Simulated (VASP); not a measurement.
Wanted: the native input for a VASP 6.6.1 run.

| Quantity | Value |
| --- | --- |
| Task | single point |
| Functional | PBE |
| Dispersion | D3(BJ) |
| Potentials or basis | VASP PAW PBE potentials, release 64 (As, Sb) |
| Cutoff | 400 eV |
| k mesh | 9 × 9 × 1 |
| Occupations | gaussian, width 0.05 eV |
| Spin | no spin polarisation |
| Dipole correction | yes |
| Further INCAR settings | ALGO = Normal; EDIFF = 1e-06; NBANDS = 18; NELMDL = -8 |

The structure of SbAs lies in POSCAR:

```
SbAs
1.0
    3.8235738405      0.0000000000      0.0000000000
   -1.9117869203      3.3113120791      0.0000000000
    0.0000000000      0.0000000000     20.5389611575
As Sb
2 2
Direct
    0.3333333333      0.6666666667      0.2930761947
    0.6666666667      0.5000000000      0.5730066417
    0.6666666667      0.3333333333      0.2190957939
    0.3333333333      0.8333333333      0.4990262409
```

This cell differs from its parent crystal: layers slid over each other.

The input as run:

INCAR

```
SYSTEM = SbAs
PREC = Accurate
ENCUT = 400
EDIFF = 1E-6
ISMEAR = 0
SIGMA = 0.05
LREAL = .FALSE.
LASPH = .TRUE.
NELM = 120
ALGO = Normal
ISIF = 2
LWAVE = .FALSE.
LCHARG = .FALSE.
LDIPOL = .TRUE.
IDIPOL = 3
DIPOL = 0.5 0.5 0.396
GGA = PE
IVDW = 12
NBANDS = 18
GGA_COMPAT = .FALSE.
NELMDL = -8
```

KPOINTS

```
Automatic mesh
0
G
  9 9 1
  0 0 0
```

Potentials or basis: VASP PAW PBE potentials, release 64 (As, Sb).

Run with:

```console
$ cat potpaw_PBE.64/As/POTCAR potpaw_PBE.64/Sb/POTCAR > POTCAR
$ mpirun -np 1 vasp_std > vasp.out
```

It gave:

```yaml
Largest_force: 0.147 eV/Å
Band_gap_on_the_k_mesh: 1.06 eV (least direct gap 1.51 eV)
Dispersion_energy_per_atom: -0.262 eV
```

Caveat: the cell differs from its parent crystal (layers slid over each other); spin-orbit coupling is left out, which moves the levels of the heavy elements.

Run time: 7.9 min on 1 thread of Intel Xeon 8481C (shared host), peak memory 0.39 GiB.
